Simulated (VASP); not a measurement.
# MgO2 (R-3m) in VASP: further runs

The runs below take MgO2 through single point, with PBEsol.

Program: VASP 6.6.1. These are calculated values, not measurements. Logs are shortened: lines on timing, memory, paths and dates and some standing lists are left out, and cuts for length are marked.

### 1 The cell of the first run

Symmetry: R-3m, No. 166, trigonal system. Conventional cell: a = 3.168 Å, b = 3.168 Å, c = 10.372 Å, α = 90.00°, β = 90.00°, γ = 120.00°. Mg (site symmetry -3m) has 6 O at 2.08 Å within 2.8 Å. O (site symmetry 3m) has 1 O at 1.47 Å within 2.0 Å.

### 2 Single point, PBEsol

Contents of INCAR:

```
ALGO     = Normal         # electronic algorithm
EDIFF    = 1E-6           # SCF threshold, eV
ENCUT    = 840            # plane-wave cutoff, eV
GGA      = PS             # functional
GGA_COMPAT= F            
ISIF     = 2              # what is computed and relaxed
ISMEAR   = 0              # smearing method
LASPH    = T              # aspherical terms in the spheres
LCHARG   = T              # write CHGCAR
LELF     = T              # ELF
LREAL    = F              # projectors in reciprocal space
LVHAR    = T            
LWAVE    = F              # write WAVECAR
NBANDS   = 18             # bands
NELM     = 120            # most SCF steps
PREC     = Accurate       # precision mode
SIGMA    = 0.05           # smearing width, eV
```

Contents of KPOINTS:

```
k-points
0
Gamma
  12 12 12
```

Contents of POSCAR:

```
MgO2
1.0
    1.5838234698      0.9144209066      3.4573706250
   -1.5838234698      0.9144209066      3.4573706250
    0.0000000000     -1.8288418132      3.4573706250
Mg O
1 2
Direct
    0.0000000000      0.0000000000      0.0000000000
    0.4291433728      0.4291433728      0.4291433728
    0.5708566272      0.5708566272      0.5708566272
```

Potentials or basis: VASP PAW PBE potentials, release 64 (Mg_sv, O).

Launch:

```console
cat potpaw_PBE.64/Mg_sv/POTCAR potpaw_PBE.64/O/POTCAR > POTCAR
mpirun -np 1 vasp_std > vasp.out
```

OUTCAR:

```text
EDIFF = 1E-6
   ENCUT = 840
   GGA = PS
   ISIF = 2
   ISMEAR = 0
   LASPH = T
   LREAL = F
   NELM = 120
   PREC = Accurate

 ion  position               nearest neighbor table
   1  0.000  0.000  0.000-   3 2.08   2 2.08   3 2.08   3 2.08   2 2.08   2 2.08
   2  0.429  0.429  0.429-   3 1.47   1 2.08   1 2.08   1 2.08
   3  0.571  0.571  0.571-   2 1.47   1 2.08   1 2.08   1 2.08

  LATTYP: Found a trigonal (rhomboedric) cell.
 ALAT       =     3.9112752417
 COS(alpha) =     0.6720506411

  Lattice vectors:

 A1 = (   1.5838234698,   0.9144209066,   3.4573706250)
 A2 = (  -1.5838234698,   0.9144209066,   3.4573706250)
 A3 = (   0.0000000000,  -1.8288418132,   3.4573706250)

Analysis of symmetry for initial positions (statically):
=====================================================================
 Subroutine PRICEL returns:
 Original cell was already a primitive cell.

 Routine SETGRP: Setting up the symmetry group for a
 trigonal (rhombohedral) supercell.

 Subroutine GETGRP returns: Found 12 space group operations
 (whereof 12 operations were pure point group operations)
 out of a pool of 12 trial point group operations.

The static configuration has the point symmetry D_3d.

Analysis of symmetry for dynamics (positions and initial velocities):
=====================================================================
 Subroutine PRICEL returns:
 Original cell was already a primitive cell.

 Routine SETGRP: Setting up the symmetry group for a
 trigonal (rhombohedral) supercell.

 Subroutine GETGRP returns: Found 12 space group operations
 (whereof 12 operations were pure point group operations)
 out of a pool of 12 trial point group operations.

The dynamic configuration has the point symmetry D_3d.

 Subroutine INISYM returns: Found 12 space group operations
 (whereof 12 operations are pure point group operations),
 and found     1 'primitive' translations

----------------------------------------------------------------------------------------

                                     Primitive cell

  volume of cell :      30.0435

  direct lattice vectors                    reciprocal lattice vectors
     1.583823470  0.914420907  3.457370625     0.315691748  0.182264716  0.096412381
    -1.583823470  0.914420907  3.457370625    -0.315691748  0.182264716  0.096412381
     0.000000000 -1.828841813  3.457370625     0.000000000 -0.364529432  0.096412381

  length of vectors
     3.911275242  3.911275242  3.911275242     0.377063726  0.377063726  0.377063726

  position of ions in fractional coordinates (direct lattice)
     0.000000000  0.000000000  0.000000000
     0.429143373  0.429143373  0.429143373
     0.570856627  0.570856627  0.570856627

  ion indices of the primitive-cell ions
   primitive index   ion index
                 1           1
                 2           2
                 3           3

----------------------------------------------------------------------------------------

 KPOINTS: k-points

Automatic generation of k-mesh.
 Grid dimensions read from file:
 generate k-points for:   12   12   12

 Generating k-lattice:

  Cartesian coordinates                     Fractional coordinates (reciprocal lattice)
     0.026307646  0.015188726  0.008034365     0.083333333  0.000000000  0.000000000
    -0.026307646  0.015188726  0.008034365     0.000000000  0.083333333  0.000000000
     0.000000000 -0.030377453  0.008034365     0.000000000  0.000000000  0.083333333

  Length of vectors
     0.031421977  0.031421977  0.031421977

  Shift w.r.t. Gamma in fractional coordinates (k-lattice)
     0.000000000  0.000000000  0.000000000

 Subroutine IBZKPT returns following result:
 ===========================================

 Found    189 irreducible k-points:

 Following reciprocal coordinates:
            Coordinates               Weight
  0.000000  0.000000  0.000000      1.000000
  0.083333  0.000000  0.000000      6.000000
  0.166667  0.000000 -0.000000      6.000000
  0.250000  0.000000  0.000000      6.000000
  0.333333  0.000000  0.000000      6.000000
  0.416667  0.000000  0.000000      6.000000
[... 16 lines left out ...]
  0.500000  0.166667  0.000000     12.000000
 -0.416667  0.166667 -0.000000     12.000000
 [... further k-points ...]
   k-points           NKPTS =    189   k-points in BZ     NKDIM =    189   number of bands    NBANDS=     18
   number of dos      NEDOS =    301   number of ions     NIONS =      3
   total plane-waves  NPLWV =  64000
   dimension x,y,z NGX =    40 NGY =   40 NGZ =   40
   dimension x,y,z NGXF=    80 NGYF=   80 NGZF=   80
   ions per type =               1   2
   NGX,Y,Z   is equivalent  to a cutoff of  17.00, 17.00, 17.00 a.u.
   NGXF,Y,Z  is equivalent  to a cutoff of  34.00, 34.00, 34.00 a.u.
 SYSTEM =  unknown system
   PREC   = accura    normal or accurate (medium, high low for compatibility)
   ISTART =      0    job   : 0-new  1-cont  2-samecut
   ICHARG =      2    charge: 1-file 2-atom 10-const
   ISPIN  =      1    spin polarized calculation?
   LNONCOLLINEAR =      F non collinear calculations
   LSORBIT =      F    spin-orbit coupling
   LASPH  =      T    aspherical Exc in radial PAW
   ENCUT  =  840.0 eV  61.74 Ry    7.86 a.u.   9.24  9.24  9.24*2*pi/ulx,y,z
   NELM   =    120;   NELMIN=  2; NELMDL= -5     # of ELM steps
   EDIFF  = 0.1E-05   stopping-criterion for ELM
   LREAL  =      F    real-space projection
   EDIFFG = 0.1E-04   stopping-criterion for IOM
   NSW    =      0    number of steps for IOM
   IBRION =     -1    ionic relax: 0-MD 1-quasi-New 2-CG
   NFREE  =      0    steps in history (QN), initial steepest desc. (CG)
   ISIF   =      2    stress and relaxation
   ISYM   =      2    0-nonsym 1-usesym 2-fastsym
   POTIM  = 0.5000    time-step for ionic-motion
   TEBEG  =    0.0;   TEEND  =   0.0 temperature during run
   PSTRESS=    0.0 pullay stress
   NELECT =      22.0000    total number of electrons
   NUPDOWN=      -1.0000    fix difference up-down
   EMIN   =  10.00;   EMAX   =-10.00  energy-range for DOS
   EFERMI =   0.00;   METHOD = LEGACY
   ISMEAR =     0;   SIGMA  =   0.05  broadening in eV -4-tet -1-fermi 0-gaus
   EFERMI_NEDOS =   21; number of points for ismear=-14 and -15
   IALGO  =     38    algorithm
   IMIX   =      4    mixing-type and parameters
     AMIX     =   0.40;   BMIX     =  1.00
     AMIX_MAG =   1.60;   BMIX_MAG =  1.00
  volume/ion in A,a.u.               =      10.01        67.58
  Fermi-wavevector in a.u.,A,eV,Ry     =   1.475590  2.788461 29.624859  2.177366
  Thomas-Fermi vector in A             =   2.590221
   LORBIT       =      0    0 simple, 1 ext, 2 COOP (PROOUT), +10 PAW based schemes
   GGA     = PS    functional components
   LHFCALC =     F    Hartree Fock is set to
   AEXX    =    0.0000 exact exchange contribution
   IVDW    =     0    specifies the selected vdW correction
   LEPSILON=     F    determine dielectric tensor
   LRPA    =     F    only Hartree local field effects (RPA)
 non-spin polarized calculation
 Gauss-broadening in eV      SIGMA  =   0.05
  energy-cutoff  :      840.00
  volume of cell :       30.04
 maximum number of plane-waves:      1681
 NGX is ok and might be reduce to    40

 number of electron      22.0000000 magnetization

 Free energy of the ion-electron system (eV)
  ---------------------------------------------------
  ext. energy  EPLUGINS =         0.00000000
  ---------------------------------------------------
  free energy    TOTEN  =       -17.19673106 eV

  energy without entropy =      -17.19673106  energy(sigma->0) =      -17.19673106

 E-fermi :   3.1264     XC(G=0): -10.8022

 val. band max:        2.7738194199   @ k =   0.5000   0.5000   0.5000
 cond. band min:       5.2233384344   @ k =   0.5000   0.5000   0.5000
 fundamental gap:      2.4495190145
 Fermi energy:         3.1263597691

 k-point     1 :       0.0000    0.0000    0.0000
  band No.  band energies     occupation
      1     -70.2545      2.00000
      2     -37.2235      2.00000
      3     -37.1939      2.00000
      4     -37.1939      2.00000
      5     -18.8879      2.00000
      6     -11.6999      2.00000
[... 10 lines left out ...]
     17      17.5716      0.00000
     18      19.5841      0.00000

 k-point     2 :       0.0833    0.0000    0.0000
  band No.  band energies     occupation
      1     -70.2542      2.00000
      2     -37.2231      2.00000
      3     -37.1966      2.00000
      4     -37.1944      2.00000
      5     -18.8534      2.00000
      6     -11.7227      2.00000
[... 10 lines left out ...]
     17      17.7710      0.00000
     18      19.2569      0.00000

 k-point     3 :       0.1667    0.0000   -0.0000
  band No.  band energies     occupation
      1     -70.2537      2.00000
      2     -37.2221      2.00000
      3     -37.2042      2.00000
      4     -37.1960      2.00000
      5     -18.7577      2.00000
      6     -11.7846      2.00000
[... 10 lines left out ...]
     17      18.3518      0.00000
     18      18.5310      0.00000

 k-point     4 :       0.2500    0.0000    0.0000
  band No.  band energies     occupation
      1     -70.2530      2.00000
      2     -37.2210      2.00000
      3     -37.2142      2.00000
      4     -37.1981      2.00000
      5     -18.6228      2.00000
      6     -11.8690      2.00000
[... 10 lines left out ...]
     17      17.9819      0.00000
     18      19.2450      0.00000

 k-point     5 :       0.3333    0.0000    0.0000
  band No.  band energies     occupation
      1     -70.2523      2.00000
      2     -37.2253      2.00000
      3     -37.2188      2.00000
      4     -37.2003      2.00000
      5     -18.4829      2.00000
      6     -11.9538      2.00000
[... 10 lines left out ...]
     17      17.8531      0.00000
     18      20.0368      0.00000

 k-point     6 :       0.4167    0.0000    0.0000
  band No.  band energies     occupation
      1     -70.2519      2.00000
      2     -37.2326      2.00000
      3     -37.2181      2.00000
      4     -37.2019      2.00000
      5     -18.3769      2.00000
      6     -12.0166      2.00000
[... 10 lines left out ...]
     17      17.6348      0.00000
     18      20.2307      0.00000

 k-point     7 :       0.5000    0.0000    0.0000
  band No.  band energies     occupation
      1     -70.2516      2.00000
      2     -37.2352      2.00000
      3     -37.2177      2.00000
      4     -37.2024      2.00000
      5     -18.3373      2.00000
      6     -12.0398      2.00000
[... 10 lines left out ...]
     17      17.4525      0.00000
     18      20.2826      0.00000

 k-point     8 :       0.0833    0.0833    0.0000
  band No.  band energies     occupation
      1     -70.2542      2.00000
      2     -37.2232      2.00000
      3     -37.1966      2.00000
      4     -37.1945      2.00000
      5     -18.8438      2.00000
      6     -11.7686      2.00000
[... 10 lines left out ...]
     17      17.6762      0.00000
     18      19.2096      0.00000
[... 229 lines left out ...]
     17      18.0126      0.00000
     18      18.6767      0.00000

 k-point    20 :       0.2500    0.1667   -0.0000
  band No.  band energies     occupation
      1     -70.2532      2.00000
      2     -37.2218      2.00000
      3     -37.2100      2.00000
      4     -37.1980      2.00000
      5     -18.6279      2.00000
      6     -12.0394      2.00000
[... 10 lines left out ...]
     17      18.2474      0.00000
     18      19.0320      0.00000

 k-point    21 :       0.3333    0.1667    0.0000
  band No.  band energies     occupation
      1     -70.2527      2.00000
      2     -37.2209      2.00000
      3     -37.2172      2.00000
      4     -37.2013      2.00000
      5     -18.5064      2.00000
      6     -12.1183      2.00000
[... 10 lines left out ...]
     17      18.4682      0.00000
     18      19.5425      0.00000

 k-point    22 :       0.4167    0.1667    0.0000
  band No.  band energies     occupation
      1     -70.2520      2.00000
      2     -37.2247      2.00000
      3     -37.2191      2.00000
      4     -37.2049      2.00000
      5     -18.3913      2.00000
      6     -12.1578      2.00000
[... 10 lines left out ...]
     17      18.2218      0.00000
     18      20.0056      0.00000

 k-point    23 :       0.5000    0.1667    0.0000
  band No.  band energies     occupation
      1     -70.2515      2.00000
      2     -37.2296      2.00000
      3     -37.2181      2.00000
      4     -37.2077      2.00000
      5     -18.3156      2.00000
      6     -12.1468      2.00000
[... 10 lines left out ...]
     17      17.7061      0.00000
     18      20.2154      0.00000

 k-point    24 :      -0.4167    0.1667   -0.0000
  band No.  band energies     occupation
      1     -70.2514      2.00000
      2     -37.2314      2.00000
      3     -37.2176      2.00000
      4     -37.2088      2.00000
      5     -18.3022      2.00000
      6     -12.0869      2.00000
[... 10 lines left out ...]
     17      17.4537      0.00000
     18      20.2068      0.00000

 [... further k-points ...]

------------------------ aborting loop because EDIFF is reached ----------------------------------------

  FORCE on cell =-STRESS in cart. coord.  units (eV):
  Direction    XX          YY          ZZ          XY          YZ          ZX
  --------------------------------------------------------------------------------------
  -------------------------------------------------------------------------------------
  Total       -0.0009976     -0.0009976      0.2297954      0.0000000      0.0000000     -0.0000000
  in kB       -0.0532005     -0.0532005     12.2546774      0.0000000      0.0000000     -0.0000000
  external PRESSURE =       4.0494255 kB  Pullay stress =       0.0000000 kB

 VOLUME and BASIS-vectors are now :
 -----------------------------------------------------------------------------
  energy-cutoff  :      840.00
  volume of cell :       30.04
      direct lattice vectors                 reciprocal lattice vectors
     1.583823470  0.914420907  3.457370625     0.315691748  0.182264716  0.096412381
    -1.583823470  0.914420907  3.457370625    -0.315691748  0.182264716  0.096412381
     0.000000000 -1.828841813  3.457370625     0.000000000 -0.364529432  0.096412381

 POSITION                                       TOTAL-FORCE (eV/Angst)
 -----------------------------------------------------------------------------------
      0.00000      0.00000      0.00000         0.000000      0.000000     -0.000000
      0.00000      0.00000      4.45112         0.000000     -0.000000     -0.135196
      0.00000      0.00000      5.92099         0.000000     -0.000000      0.135196
 -----------------------------------------------------------------------------------
    total drift:                                0.000000      0.000000      0.000000

  FREE ENERGIE OF THE ION-ELECTRON SYSTEM (eV)
  ---------------------------------------------------
  free  energy   TOTEN  =       -17.1967310639 eV

  energy  without entropy=      -17.1967310639  energy(sigma->0) =      -17.19673106
```

Run time: 4.7 min. Hardware: 1 thread of Intel Xeon Platinum 8375C at 2.90GHz (Ice Lake), shared host; peak memory 0.36 GiB.

Results:

```yaml
Free_energy: -17.1967 eV
Pressure: 0.4 GPa
Largest_force: 0.135 eV/Å
Band_gap_on_the_k_mesh: 2.45 eV
```

Forces on the atoms (eV/Å):
```
Mg   0.000  0.000  0.000
O    0.000  0.000 -0.135
O    0.000  0.000  0.135
```

Levels at points of the mesh, in eV from the valence-band top:
| k point | band 8 | band 9 | band 10 | band 11 | band 12 | band 13 | band 14 | band 15 |
| --- | --- | --- | --- | --- | --- | --- | --- | --- |
| (0.00, 0.00, 0.00) | -3.51 | -3.51 | -0.86 | -0.86 | 4.60 | 5.03 | 12.26 | 13.99 |
| (0.50, 0.00, 0.00) | -6.35 | -3.88 | -1.31 | -1.19 | 4.34 | 8.60 | 10.42 | 12.66 |
| (0.50, 0.50, 0.00) | -5.67 | -4.55 | -2.26 | -0.16 | 3.69 | 7.73 | 11.12 | 12.57 |
| (0.50, 0.50, 0.50) | -4.05 | -4.05 | 0.00 | 0.00 | 2.45 | 4.86 | 9.63 | 14.29 |

Caveat: the PAW data sets were made with another functional, which shifts forces and pressure a little. A k mesh can miss the band edges.

(Continued in part 2 of 2.)
